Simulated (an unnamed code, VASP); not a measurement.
Mg3Cd5O8: VASP beside the unnamed code

File INCAR:

```
SYSTEM = Mg3Cd5O8
PREC = Accurate ; ENCUT = 600
EDIFF = 1E-7 ; ISMEAR = 0
SIGMA = 0.1 ; LREAL = .FALSE.
LASPH = .TRUE. ; NELM = 120
ALGO = Normal ; ISIF = 3
LWAVE = .FALSE. ; LCHARG = .FALSE.
GGA = PS ; IBRION = 2
NSW = 100 ; EDIFFG = -0.05
GGA_COMPAT = .FALSE. ; NELMIN = 4
```

File KPOINTS:

```
regular mesh
0
G
  4 4 4
  0 0 0
```

File POSCAR:

```
Mg3Cd5O8
1.0
   -4.5182500000      4.5182500000      0.0000000000
   -4.5182500000      0.0000000000      4.5182500000
    0.0000000000      4.5182500000      4.5182500000
Mg Cd O
3 5 8
Direct
    0.0000000000      0.0000000000      0.0000000000
    0.5000000000      0.0000000000      0.0000000000
    0.0000000000      0.5000000000      0.0000000000
    0.0000000000      0.0000000000      0.5000000000
    0.5000000000      0.5000000000      0.0000000000
    0.5000000000      0.0000000000      0.5000000000
    0.0000000000      0.5000000000      0.5000000000
    0.5000000000      0.5000000000      0.5000000000
    0.7500000000      0.7500000000      0.7500000000
    0.2500000000      0.7500000000      0.7500000000
    0.7500000000      0.2500000000      0.7500000000
    0.7500000000      0.7500000000      0.2500000000
    0.2500000000      0.2500000000      0.7500000000
    0.2500000000      0.7500000000      0.2500000000
    0.7500000000      0.2500000000      0.2500000000
    0.2500000000      0.2500000000      0.2500000000
```

Input for the unnamed code:

```yaml
crystal:
  lattice:
    - [-4.51825, 4.51825, 0.0]
    - [-4.51825, 0.0, 4.51825]
    - [0.0, 4.51825, 4.51825]
  atoms:
    - { symbol: Mg, position: [0.0, 0.0, 0.0] }
    - { symbol: Mg, position: [0.5, 0.0, 0.0] }
    - { symbol: Mg, position: [0.0, 0.5, 0.0] }
    - { symbol: Cd, position: [0.0, 0.0, 0.5] }
    - { symbol: Cd, position: [0.5, 0.5, 0.0] }
    - { symbol: Cd, position: [0.5, 0.0, 0.5] }
    - { symbol: Cd, position: [0.0, 0.5, 0.5] }
    - { symbol: Cd, position: [0.5, 0.5, 0.5] }
    - { symbol: O, position: [0.75, 0.75, 0.75] }
    - { symbol: O, position: [0.25, 0.75, 0.75] }
    - { symbol: O, position: [0.75, 0.25, 0.75] }
    - { symbol: O, position: [0.75, 0.75, 0.25] }
    - { symbol: O, position: [0.25, 0.25, 0.75] }
    - { symbol: O, position: [0.25, 0.75, 0.25] }
    - { symbol: O, position: [0.75, 0.25, 0.25] }
    - { symbol: O, position: [0.25, 0.25, 0.25] }
basis:
  ecutwfc: 420
kpoints:
  mp_grid: { grid: [4, 4, 4] }
hamiltonian:
  xc: pbesol
scf:
  occupations: { method: gaussian, width: 0.1 }
output:
  forces: true
  stress: true
  eigenvalues: true
relax:
  adjacent_minimum: "off"
  f_tol: 0.05
  max_steps: 80
  cell: { stress_tol: 0.5 }
```

Alike in both runs: task relaxation of cell and atoms; functional PBEsol; k mesh 4 × 4 × 4; occupations gaussian, width 0.1 eV; no spin polarisation.

|  | VASP | unnamed code |
| --- | --- | --- |
| version | VASP 6.6.1 | unnamed code |
| potentials or method | VASP PAW PBE potentials, release 64 (Mg, Cd, O) | scalar-relativistic, plane waves, PAW |
| plane-wave cutoff (eV) | 600 | 420 |
| valence electrons in the cell | 114 | 178 |

```tsv
	VASP	unnamed code	unnamed code less VASP
gap on the k mesh at the Fermi level, each at its own relaxed structure (eV)	0.15	0.18	+0.034
relaxed volume (Å³/atom)	11.71	11.65	-0.060
relaxed length of the cell vector where the two differ most in proportion (Å)	6.447	6.428	-0.0188
```

VASP's potentials were made for PBE, not for PBEsol. VASP's potentials hold 114 valence electrons a cell and the unnamed code's 178, so a difference there can come from the potentials and not from the codes.

Cost of the runs:

|  | VASP | unnamed code |
| --- | --- | --- |
| wall time | not given | 14 s |
| run on | 1 core | 4 threads |
| processor | virtual AMD Turin | Intel Xeon 6975P-C (Granite Rapids) |
| launch command | `mpirun -np 1 vasp_std > vasp.out` | `dft run input.yaml --threads 4 --pin off --max-ram 10240MiB --backend cpu --events-out ev --progress --plain --runs-dir out` |

Each time is that of a single run on a shared host, so it is rough. The unnamed code's time covers its whole relaxation, of 5 steps. The unnamed code was a development build.
